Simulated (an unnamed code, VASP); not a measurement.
# One calculation of V, two programs

File INCAR:

```
SYSTEM = V
  ALGO = Normal
  EDIFF = 1E-6
  ENCUT = 520
  ISIF = 2
  ISMEAR = -1
  LASPH = .True.
  LCHARG = .False.
  LREAL = .False.
  LWAVE = .False.
  NBANDS = 12
  NELM = 60
  PREC = Accurate
  SIGMA = 0.1
```

KPOINTS

```
k-points
0
Gamma
  15 15 15
  0 0 0
```

The input POSCAR:

```
V
1.0
    2.4426596084      0.0000000000      0.0000000000
    0.0000000000      2.4426596084      0.0000000000
    0.0000000000      0.0000000000      2.4426596084
V
1
Direct
    0.0000000000      0.0000000000      0.0000000000
```

Input for the unnamed code:

```yaml
crystal:
  lattice:
    - [2.4426596084, 0.0, 0.0]
    - [0.0, 2.4426596084, 0.0]
    - [0.0, 0.0, 2.4426596084]
  atoms:
    - { symbol: V, position: [0.0, 0.0, 0.0] }
hamiltonian:
  xc: lda
  pseudopotentials:
    kind: paw
    paw:
      V: "pseudopotentials/V.paw"
basis:
  ecutwfc: 420
  fft_grid_basis: typed
kpoints:
  mp_grid: { grid: [15, 15, 15], shift: [0, 0, 0] }
magnetization:
  spin_polarized: false
scf:
  occupations: { method: fermi_dirac, width: 0.1 }
  lower_state_search: "off"
output:
  stress: true
```

Alike in both runs: task single point; functional LDA; k mesh 15 × 15 × 15; occupations fermi-dirac, width 0.1 eV; no spin polarisation.

|  | VASP | unnamed code |
| --- | --- | --- |
| version | VASP 6.6.1 | unnamed code |
| potentials or method | VASP PAW LDA potentials, release 64 (V_sv), cutoff 520 eV | plane waves (420 eV) with PAW, scalar-relativistic |
| valence electrons in the cell | 13 | 13 |

VASP gave:

```
pressure (GPa) : -9.7
```

Q: Which values does the unnamed code return?

A: Pressure (GPa): -10.0.

LDA's correlation is that of Perdew and Zunger in VASP and of Perdew and Wang (1992) in the unnamed code.
